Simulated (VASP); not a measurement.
# HfS2 in VASP: further runs

HfS2 is run at these levels: PBE+D3(BJ); tasks: single point.

Everything below comes from runs of VASP 6.6.1. Logs are shortened: lines on timing, memory, paths and dates and some standing lists are left out, and cuts for length are marked.

## 1. The cell of the first run

The cell holds a slab with vacuum, 6 atoms: a = 3.513 Å, b = 3.513 Å, c = 23.780 Å, α = 90.00°, β = 90.00°, γ = 120.00°.

## 2. Single point, PBE+D3(BJ)

File INCAR:

```
SYSTEM = HfS2
PREC     = Accurate       ! precision mode
ENCUT    = 400            ! plane-wave cutoff, eV
EDIFF    = 1E-6           ! SCF threshold, eV
ISMEAR   = 0              ! smearing method
SIGMA    = 0.05           ! smearing width, eV
LREAL    = .FALSE.        ! projectors in reciprocal space
LASPH    = .TRUE.         ! aspherical terms in the spheres
NELM     = 120            ! most SCF steps
ALGO     = Normal         ! electronic algorithm
ISIF     = 2              ! what is computed and relaxed
LWAVE    = .FALSE.        ! write WAVECAR
LCHARG   = .FALSE.        ! write CHGCAR
LDIPOL   = .TRUE.       
IDIPOL   = 3            
DIPOL    = 0.5 0.5 0.400
GGA      = PE             ! functional
IVDW     = 12             ! dispersion correction
NBANDS   = 31             ! bands
GGA_COMPAT= .FALSE.      
NELMDL   = -8
```

File KPOINTS:

```
regular mesh
0
G
  9 9 1
  0 0 0
```

File POSCAR:

```
HfS2
1.0
    3.5128934841      0.0000000000      0.0000000000
   -1.7564467420      3.0422549980      0.0000000000
    0.0000000000      0.0000000000     23.7800055564
Hf S
2 4
Direct
    0.0000000000      0.0000000000      0.2552565169
    0.6666666667      1.3333333333      0.5445753213
    0.3333333333      0.6666666667      0.3212784270
    0.3333333333      0.6666666667      0.1892346068
    0.3333333333      0.6666666667      0.6105972314
    0.3333333333      0.6666666667      0.4785534112
```

Potentials or basis: VASP PAW PBE potentials, release 64 (Hf_pv, S).

Run with:

```
$ cat potpaw_PBE.64/Hf_pv/POTCAR potpaw_PBE.64/S/POTCAR > POTCAR
$ mpirun -np 1 vasp_std > vasp.out
```

OUTCAR:

```text
SYSTEM = HfS2
   PREC = Accurate
   ENCUT = 400
   EDIFF = 1E-6
   ISMEAR = 0
   LREAL = .FALSE.
   LASPH = .TRUE.
   NELM = 120
   ISIF = 2
   GGA = PE
   IVDW = 12
   NELMDL = -8
 IVDW          = 12

 ion  position               nearest neighbor table
   1  0.000  0.000  0.255-   4 2.56   3 2.56   4 2.56   3 2.56   4 2.56   3 2.56
   2  0.667  0.333  0.545-   5 2.56   6 2.56   5 2.56   6 2.56   5 2.56   6 2.56
   3  0.333  0.667  0.321-   1 2.56   1 2.56   1 2.56
   4  0.333  0.667  0.189-   1 2.56   1 2.56   1 2.56
   5  0.333  0.667  0.611-   2 2.56   2 2.56   2 2.56
   6  0.333  0.667  0.479-   2 2.56   2 2.56   2 2.56

  LATTYP: Found a hexagonal cell.
 ALAT       =     3.5128934841
 C/A-ratio  =     6.7693500142

  Lattice vectors:

 A1 = (   3.5128934841,   0.0000000000,   0.0000000000)
 A2 = (  -1.7564467420,   3.0422549980,   0.0000000000)
 A3 = (   0.0000000000,   0.0000000000,  23.7800055564)

Analysis of symmetry for initial positions (statically):
=====================================================================
 Subroutine PRICEL returns:
 Original cell was already a primitive cell.

 Routine SETGRP: Setting up the symmetry group for a
 hexagonal supercell.

 Subroutine GETGRP returns: Found 12 space group operations
 (whereof  6 operations were pure point group operations)
 out of a pool of 24 trial point group operations.

The static configuration has the point symmetry C_3v.
 The point group associated with its full space group is D_3d.

Analysis of symmetry for dynamics (positions and initial velocities):
=====================================================================
 Subroutine PRICEL returns:
 Original cell was already a primitive cell.

 Routine SETGRP: Setting up the symmetry group for a
 hexagonal supercell.

 Subroutine GETGRP returns: Found 12 space group operations
 (whereof  6 operations were pure point group operations)
 out of a pool of 24 trial point group operations.

The dynamic configuration has the point symmetry C_3v.
 The point group associated with its full space group is D_3d.

 Subroutine INISYM returns: Found 12 space group operations
 (whereof  6 operations are pure point group operations),
 and found     1 'primitive' translations

----------------------------------------------------------------------------------------

                                     Primitive cell

  volume of cell :     254.1397

  direct lattice vectors                    reciprocal lattice vectors
     3.512893484  0.000000000  0.000000000     0.284665620  0.164351772  0.000000000
    -1.756446742  3.042254998  0.000000000     0.000000000  0.328703544  0.000000000
     0.000000000  0.000000000 23.780005556     0.000000000  0.000000000  0.042052135

  length of vectors
     3.512893484  3.512893484 23.780005556     0.328703544  0.328703544  0.042052135

  position of ions in fractional coordinates (direct lattice)
     0.000000000  0.000000000  0.255256517
     0.666666667  0.333333333  0.544575321
     0.333333333  0.666666667  0.321278427
     0.333333333  0.666666667  0.189234607
     0.333333333  0.666666667  0.610597231
     0.333333333  0.666666667  0.478553411

  ion indices of the primitive-cell ions
   primitive index   ion index
                 1           1
                 2           2
                 3           3
                 4           4
                 5           5
                 6           6

----------------------------------------------------------------------------------------

 KPOINTS: regular mesh

Automatic generation of k-mesh.
 Grid dimensions read from file:
 generate k-points for:    9    9    1

 Generating k-lattice:

  Cartesian coordinates                     Fractional coordinates (reciprocal lattice)
     0.031629513  0.018261308  0.000000000     0.111111111  0.000000000  0.000000000
     0.000000000  0.036522616  0.000000000     0.000000000  0.111111111  0.000000000
     0.000000000  0.000000000  0.042052135     0.000000000  0.000000000  1.000000000

  Length of vectors
     0.036522616  0.036522616  0.042052135

  Shift w.r.t. Gamma in fractional coordinates (k-lattice)
     0.000000000  0.000000000  0.000000000

 Subroutine IBZKPT returns following result:
 ===========================================

 Found     12 irreducible k-points:

 Following reciprocal coordinates:
            Coordinates               Weight
  0.000000  0.000000  0.000000      1.000000
  0.111111 -0.000000  0.000000      6.000000
  0.222222  0.000000  0.000000      6.000000
  0.333333 -0.000000  0.000000      6.000000
  0.444444  0.000000  0.000000      6.000000
  0.111111  0.111111  0.000000      6.000000
  0.222222  0.111111  0.000000     12.000000
  0.333333  0.111111  0.000000     12.000000
  0.444444  0.111111  0.000000      6.000000
  0.222222  0.222222  0.000000      6.000000
  0.333333  0.222222  0.000000     12.000000
  0.333333  0.333333  0.000000      2.000000
   k-points           NKPTS =     12   k-points in BZ     NKDIM =     12   number of bands    NBANDS=     31
   number of dos      NEDOS =    301   number of ions     NIONS =      6
   total plane-waves  NPLWV =  92160
   dimension x,y,z NGX =    24 NGY =   24 NGZ =  160
   dimension x,y,z NGXF=    48 NGYF=   48 NGZF=  320
   ions per type =               2   4
   NGX,Y,Z   is equivalent  to a cutoff of  11.36, 11.36, 11.19 a.u.
   NGXF,Y,Z  is equivalent  to a cutoff of  22.72, 22.72, 22.37 a.u.
 SYSTEM =  HfS2
   PREC   = accura    normal or accurate (medium, high low for compatibility)
   ISTART =      0    job   : 0-new  1-cont  2-samecut
   ICHARG =      2    charge: 1-file 2-atom 10-const
   ISPIN  =      1    spin polarized calculation?
   LNONCOLLINEAR =      F non collinear calculations
   LSORBIT =      F    spin-orbit coupling
   LASPH  =      T    aspherical Exc in radial PAW
   ENCUT  =  400.0 eV  29.40 Ry    5.42 a.u.   5.73  5.73 38.78*2*pi/ulx,y,z
   NELM   =    120;   NELMIN=  2; NELMDL= -8     # of ELM steps
   EDIFF  = 0.1E-05   stopping-criterion for ELM
   LREAL  =      F    real-space projection
   EDIFFG = 0.1E-04   stopping-criterion for IOM
   NSW    =      0    number of steps for IOM
   IBRION =     -1    ionic relax: 0-MD 1-quasi-New 2-CG
   NFREE  =      0    steps in history (QN), initial steepest desc. (CG)
   ISIF   =      2    stress and relaxation
   ISYM   =      2    0-nonsym 1-usesym 2-fastsym
   POTIM  = 0.5000    time-step for ionic-motion
   TEBEG  =    0.0;   TEEND  =   0.0 temperature during run
   PSTRESS=    0.0 pullay stress
   NELECT =      44.0000    total number of electrons
   NUPDOWN=      -1.0000    fix difference up-down
   EMIN   =  10.00;   EMAX   =-10.00  energy-range for DOS
   EFERMI =   0.00;   METHOD = LEGACY
   ISMEAR =     0;   SIGMA  =   0.05  broadening in eV -4-tet -1-fermi 0-gaus
   EFERMI_NEDOS =   21; number of points for ismear=-14 and -15
   IALGO  =     38    algorithm
   IMIX   =      4    mixing-type and parameters
     AMIX     =   0.40;   BMIX     =  1.00
     AMIX_MAG =   1.60;   BMIX_MAG =  1.00
  volume/ion in A,a.u.               =      42.36       285.84
  Fermi-wavevector in a.u.,A,eV,Ry     =   0.912434  1.724251 11.327342  0.832536
  Thomas-Fermi vector in A             =   2.036829
   LORBIT       =      0    0 simple, 1 ext, 2 COOP (PROOUT), +10 PAW based schemes
   GGA     = PE    functional components
   LHFCALC =     F    Hartree Fock is set to
   AEXX    =    0.0000 exact exchange contribution
   IVDW    =    12    specifies the selected vdW correction
   LEPSILON=     F    determine dielectric tensor
   LRPA    =     F    only Hartree local field effects (RPA)
 non-spin polarized calculation
 Gauss-broadening in eV      SIGMA  =   0.05
  energy-cutoff  :      400.00
  volume of cell :      254.14
 maximum number of plane-waves:      4636
 NGX is ok and might be reduce to    24
   NGX = 11   NGY = 11   NGZ = 77

 dipolmoment           0.000000      0.000000      0.000000 electrons x Angstroem

 number of electron      43.9999994 magnetization

 dipolmoment           0.000000      0.000000     -0.000000 electrons x Angstroem

 Free energy of the ion-electron system (eV)
  ---------------------------------------------------
  ext. energy  EPLUGINS =         0.00000000
  ---------------------------------------------------
  free energy    TOTEN  =       -44.52993861 eV

  energy without entropy =      -44.52993861  energy(sigma->0) =      -44.52993861

 E-fermi :  -1.3438     XC(G=0):  -5.5323

 val. band max:       -1.5898129170   @ k =   0.1111   0.1111   0.0000
 cond. band min:      -0.6840402056   @ k =   0.4444   0.0000   0.0000
 fundamental gap:      0.9057727114
 Fermi energy:        -1.3438499712

 k-point     1 :       0.0000    0.0000    0.0000
  band No.  band energies     occupation
      1     -31.9008      2.00000
      2     -31.9008      2.00000
      3     -31.8791      2.00000
      4     -31.8791      2.00000
      5     -31.8790      2.00000
      6     -31.8790      2.00000
[... 23 lines left out ...]
     30       2.6262      0.00000
     31       2.6346      0.00000

 k-point     2 :       0.1111   -0.0000    0.0000
  band No.  band energies     occupation
      1     -31.9098      2.00000
      2     -31.9098      2.00000
      3     -31.8948      2.00000
      4     -31.8948      2.00000
      5     -31.8860      2.00000
      6     -31.8860      2.00000
[... 23 lines left out ...]
     30       2.7137      0.00000
     31       2.9495      0.00000

 k-point     3 :       0.2222    0.0000    0.0000
  band No.  band energies     occupation
      1     -31.9867      2.00000
      2     -31.9867      2.00000
      3     -31.9036      2.00000
      4     -31.9036      2.00000
      5     -31.8795      2.00000
      6     -31.8795      2.00000
[... 23 lines left out ...]
     30       3.0075      0.00000
     31       3.6297      0.00000

 k-point     4 :       0.3333   -0.0000    0.0000
  band No.  band energies     occupation
      1     -32.0725      2.00000
      2     -32.0725      2.00000
      3     -31.9234      2.00000
      4     -31.9234      2.00000
      5     -31.8620      2.00000
      6     -31.8620      2.00000
[... 23 lines left out ...]
     30       3.4268      0.00000
     31       4.2535      0.00000

 k-point     5 :       0.4444    0.0000    0.0000
  band No.  band energies     occupation
      1     -32.1276      2.00000
      2     -32.1276      2.00000
      3     -31.9364      2.00000
      4     -31.9363      2.00000
      5     -31.8506      2.00000
      6     -31.8506      2.00000
[... 23 lines left out ...]
     30       3.6561      0.00000
     31       4.5477      0.00000
[... 134 lines left out ...]
     30       3.9687      0.00000
     31       4.3772      0.00000

 k-point    10 :       0.2222    0.2222    0.0000
  band No.  band energies     occupation
      1     -32.0776      2.00000
      2     -32.0776      2.00000
      3     -31.9652      2.00000
      4     -31.9652      2.00000
      5     -31.8544      2.00000
      6     -31.8543      2.00000
[... 23 lines left out ...]
     30       3.6119      0.00000
     31       4.6397      0.00000

 k-point    11 :       0.3333    0.2222    0.0000
  band No.  band energies     occupation
      1     -32.0977      2.00000
      2     -32.0977      2.00000
      3     -31.9977      2.00000
      4     -31.9977      2.00000
      5     -31.8456      2.00000
      6     -31.8456      2.00000
[... 23 lines left out ...]
     30       4.0188      0.00000
     31       4.6690      0.00000

 k-point    12 :       0.3333    0.3333    0.0000
  band No.  band energies     occupation
      1     -32.0746      2.00000
      2     -32.0746      2.00000
      3     -32.0394      2.00000
      4     -32.0394      2.00000
      5     -31.8426      2.00000
      6     -31.8426      2.00000
[... 23 lines left out ...]
     30       4.3523      0.00000
     31       4.9408      0.00000

------------------------ aborting loop because EDIFF is reached ----------------------------------------

 vacuum level on the upper side and lower side of the slab       (xc-potential included)        -0.134        -0.134

 Edisp (eV)   -1.59190

 E8    (eV) :    -0.7048

  FORCE on cell =-STRESS in cart. coord.  units (eV):
  Direction    XX          YY          ZZ          XY          YZ          ZX
  --------------------------------------------------------------------------------------
  -------------------------------------------------------------------------------------
  Total      -0.66229    -0.66229    -0.79297    -0.00000     0.00000     0.00000
  in kB      -4.17526    -4.17526    -4.99912    -0.00000     0.00000     0.00000
  external pressure =       -4.45 kB  Pullay stress =        0.00 kB

 VOLUME and BASIS-vectors are now :
 -----------------------------------------------------------------------------
  energy-cutoff  :      400.00
  volume of cell :      254.14
      direct lattice vectors                 reciprocal lattice vectors
     3.512893484  0.000000000  0.000000000     0.284665620  0.164351772  0.000000000
    -1.756446742  3.042254998  0.000000000     0.000000000  0.328703544  0.000000000
     0.000000000  0.000000000 23.780005556     0.000000000  0.000000000  0.042052135

 POSITION                                       TOTAL-FORCE (eV/Angst)
 -----------------------------------------------------------------------------------
      0.00000      0.00000      6.07000         0.000000      0.000000      0.040784
      1.75645      1.01408     12.95000        -0.000000     -0.000000     -0.040784
     -0.00000      2.02817      7.64000         0.000000      0.000000     -0.045752
     -0.00000      2.02817      4.50000         0.000000     -0.000000      0.060966
     -0.00000      2.02817     14.52001        -0.000000     -0.000000     -0.060966
     -0.00000      2.02817     11.38000        -0.000000     -0.000000      0.045752
 -----------------------------------------------------------------------------------
    total drift:                                0.000000     -0.000000     -0.000011

  FREE ENERGIE OF THE ION-ELECTRON SYSTEM (eV)
  ---------------------------------------------------
  free  energy   TOTEN  =       -46.1218387015 eV

  energy  without entropy=      -46.1218387015  energy(sigma->0) =      -46.12183870

 vacuum level on the upper side and lower side of the slab         5.051         5.051
```

Wall time 2.7 min (1 thread of Intel Xeon 8481C, shared host); peak memory 0.3 GiB.

What came out:

```yaml
Free_energy: -46.1218 eV
Largest_force: 0.061 eV/Å
Band_gap_on_the_k_mesh: 0.91 eV (least direct gap 1.24 eV)
Dispersion_energy_per_atom: -0.265 eV
```

Forces in eV/Å, atoms in the order of the input:
```
Hf   0.000  0.000  0.041
Hf   0.000  0.000 -0.041
S    0.000  0.000 -0.046
S    0.000  0.000  0.061
S    0.000  0.000 -0.061
S    0.000  0.000  0.046
```

Caveat: spin-orbit coupling is left out, which moves the levels of the heavy elements.

## 3. Single point, PBE+D3(BJ) (layers slid over each other)

File INCAR:

```
SYSTEM = HfS2
ALGO     = Normal         ! electronic algorithm
DIPOL    = 0.5 0.5 0.394
EDIFF    = 1E-6           ! SCF threshold, eV
ENCUT    = 400            ! plane-wave cutoff, eV
GGA      = PE             ! functional
GGA_COMPAT= .False.      
IDIPOL   = 3            
ISIF     = 2              ! what is computed and relaxed
ISMEAR   = 0              ! smearing method
IVDW     = 12             ! dispersion correction
LASPH    = .True.         ! aspherical terms in the spheres
LCHARG   = .False.        ! write CHGCAR
LDIPOL   = .True.       
LREAL    = .False.        ! projectors in reciprocal space
LWAVE    = .False.        ! write WAVECAR
NBANDS   = 31             ! bands
NELM     = 120            ! most SCF steps
NELMDL   = -8           
PREC     = Accurate       ! precision mode
SIGMA    = 0.05           ! smearing width, eV
```

File KPOINTS:

```
k-points
0
Gamma
  9 9 1
  0 0 0
```

File POSCAR:

```
HfS2
1.0
    3.5128934841      0.0000000000      0.0000000000
   -1.7564467420      3.0422549980      0.0000000000
    0.0000000000      0.0000000000     23.7800055564
Hf S
2 4
Direct
    0.0000000000      0.0000000000      0.2552565169
    1.3333333333      0.6666666667      0.5328007236
    0.3333333333      0.6666666667      0.3212784270
    0.3333333333      0.6666666667      0.1892346068
    1.0000000000      0.0000000000      0.5988226337
    1.0000000000      0.0000000000      0.4667788135
```

Potentials or basis: VASP PAW PBE potentials, release 64 (Hf_pv, S).

Run with:

```
$ cat potpaw_PBE.64/Hf_pv/POTCAR potpaw_PBE.64/S/POTCAR > POTCAR
$ mpirun -np 1 vasp_std > vasp.out
```

Run time: 84 s. Hardware: 1 thread of Intel Xeon (Emerald Rapids), shared host; peak memory 0.3 GiB.

Results (log left out):

- Free energy: -46.1673 eV
- Largest force: 0.074 eV/Å
- Band gap on the k mesh: 0.90 eV (least direct gap 1.29 eV)
- Dispersion energy per atom: -0.272 eV

Forces in eV/Å, atoms in the order of the input:
```
Hf   0.000  0.000  0.045
Hf   0.000  0.000 -0.045
S    0.000  0.000 -0.014
S    0.000  0.000  0.074
S    0.000  0.000 -0.074
S    0.000  0.000  0.014
```

Levels at points of the mesh, in eV from the valence-band top:
```
           k point  band 18  band 19  band 20  band 21  band 22  band 23  band 24  band 25  band 26  band 27
(0.00, 0.00, 0.00)    -0.54    -0.54    -0.52    -0.52    -0.14     2.52     2.79     4.19     4.20     4.22
```

Caveat: the cell differs from its parent crystal (layers slid over each other); spin-orbit coupling is left out, which moves the levels of the heavy elements.
